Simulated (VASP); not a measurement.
A run of VASP 6.6.1 is set up as follows.

INCAR

```
PREC = Accurate ; ENCUT = 520
EDIFF = 1E-6 ; ISMEAR = 0
SIGMA = 0.1 ; LREAL = False
LASPH = True ; NELM = 60
ALGO = Normal ; ISIF = 2
LWAVE = False ; LCHARG = False
GGA = PE ; NBANDS = 46
```

KPOINTS

```
regular mesh
0
Gamma
  6 6 1
```

POSCAR

```
Mg2CdTe3
1.0
    4.6334553000      0.0000000000      0.0000000000
   -2.3167277000      4.0126900000      0.0000000000
    0.0000000000      0.0000000000     22.6465913000
Mg Cd Te
4 2 6
Direct
    0.3333333000      0.6666667000      0.6642390000
    0.3333333000      0.6666667000      0.9994670000
    0.6666667000      0.3333333000      0.1642390000
    0.6666667000      0.3333333000      0.4994670000
    0.3333333000      0.6666667000      0.3332200000
    0.6666667000      0.3333333000      0.8332200000
    0.3333333000      0.6666667000      0.1242230000
    0.3333333000      0.6666667000      0.4597560000
    0.3333333000      0.6666667000      0.7890940000
    0.6666667000      0.3333333000      0.2890940000
    0.6666667000      0.3333333000      0.6242230000
    0.6666667000      0.3333333000      0.9597560000
```

Potentials or basis: VASP PAW PBE potentials, release 64 (Mg, Cd, Te).

The run is started by

```sh
$ cat potpaw_PBE.64/Mg/POTCAR potpaw_PBE.64/Cd/POTCAR potpaw_PBE.64/Te/POTCAR > POTCAR
$ mpirun -np 1 vasp_std > vasp.out
```

What does it give for the band gap on the k mesh?

1.49 eV.

What does it give for the largest force?

0.018 eV/Å.

Forces on the atoms (eV/Å):
```
Mg   0.000  0.000  0.002
Mg   0.000  0.000  0.001
Mg   0.000  0.000  0.002
Mg   0.000  0.000  0.001
Cd   0.000  0.000  0.001
Cd   0.000  0.000  0.001
Te   0.000  0.000 -0.002
Te   0.000  0.000  0.016
Te   0.000  0.000 -0.018
Te   0.000  0.000 -0.018
Te   0.000  0.000 -0.002
Te   0.000  0.000  0.016
```

Caveat: spin-orbit coupling is left out, which moves the levels of the heavy elements.

The PBE single point behind this (12 atoms in its input) took 3.2 min of wall time on one MPI rank of Intel Xeon (Emerald Rapids). The host was shared with other jobs, which can slow a run.
